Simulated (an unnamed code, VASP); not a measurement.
# La: VASP beside the unnamed code

```
La
1.0
    -2.16686    2.16686    2.16686
     2.16686   -2.16686    2.16686
     2.16686    2.16686   -2.16686
La
1
Direct
  0.00000 0.00000 0.00000
```

Alike in both runs: functional BLYP; k mesh 11 × 11 × 11; occupations fermi-dirac, width 0.1 eV; no spin polarisation.

The unnamed code relaxed the structure, and its values are those at the end. VASP's run is a single point on that final structure, the one shown.

```csv
,VASP,unnamed code
version,VASP 6.6.1,unnamed code
potentials or method,"VASP PAW PBE potentials, release 64 (La)","plane waves (420 eV) with PAW, scalar-relativistic"
plane-wave cutoff (eV),500,420
valence electrons in the cell,11,11
```

```csv
,VASP,unnamed code,unnamed code less VASP
pressure (GPa),0.0,0.0,+0.02
```

VASP's potentials were made for PBE, not for BLYP.

Spin-orbit coupling is off throughout.
